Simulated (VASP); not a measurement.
Wanted: the native input for a VASP 6.6.1 run.

```
Task                   : relaxation of cell and atoms
Functional             : PBE
Potentials or basis    : VASP PAW PBE potentials, release 64 (Cs_sv, As)
Cutoff                 : 500 eV
k mesh                 : 4 × 4 × 4
Occupations            : gaussian, width 0.1 eV
Spin                   : no spin polarisation
Dipole correction      : no
Further INCAR settings : ALGO = Normal; EDIFF = 1e-07; IBRION = 2; EDIFFG = -0.04; NSW = 90; ISIF = 3
```

The structure of CsAs2 lies in POSCAR:

```
CsAs2
1.0
    0.0000000000      3.5901378700      3.5901378700
    3.5901378700      0.0000000000      3.5901378700
    3.5901378700      3.5901378700      0.0000000000
Cs As
1 2
Direct
    0.0000000000      0.0000000000      0.0000000000
    0.2500000000      0.2500000000      0.2500000000
    0.5000000000      0.5000000000      0.5000000000
```

The cell was generated, and may not be a known phase.

These files were run (other wordings do the same):

INCAR

```
PREC = Accurate ; ENCUT = 500
EDIFF = 1E-7 ; ISMEAR = 0
SIGMA = 0.1 ; LREAL = False
LASPH = True ; NELM = 120
ALGO = Normal ; ISIF = 3
LWAVE = False ; LCHARG = False
GGA = PE ; IBRION = 2
NSW = 90 ; EDIFFG = -0.04
GGA_COMPAT = False ; NELMIN = 4
```

KPOINTS

```
Automatic mesh
0
Gamma
  4 4 4
```

Potentials or basis: VASP PAW PBE potentials, release 64 (Cs_sv, As).

The run is started by

```bash
$ cat potpaw_PBE.64/Cs_sv/POTCAR potpaw_PBE.64/As/POTCAR > POTCAR
$ mpirun -np 1 vasp_std > vasp.out
```

It gave:

```yaml
Relaxed_volume: 35.93 Å³/atom
Relaxed_cell: a = 5.342 Å, b = 5.342 Å, c = 5.342 Å, α = 60.00°, β = 60.00°, γ = 60.00°
Space_group_after_relaxing_to_0.1_Å: F-43m (No. 216)
Energy_gained_by_relaxing: 71.0 meV/atom
Ionic_steps: 3
Pressure_after_relaxing: 0.0 GPa
Band_gap_on_the_k_mesh: zero (an odd number of electrons rules out a gap without spin polarisation)
```

Caveat: the k points lie up to 0.36 Å⁻¹ apart in the final cell, too coarse for converged energies and pressures of a metal; the volume moved by over 15 % at a fixed basis, so the end points are rough; spin-orbit coupling is left out, which moves the levels of the heavy elements; an odd number of electrons without spin polarisation forces a metal; a magnetic or distorted state may lie lower.

It took 77 s on 1 thread of Intel Xeon 8481C, on a shared host, peak memory 0.24 GiB.
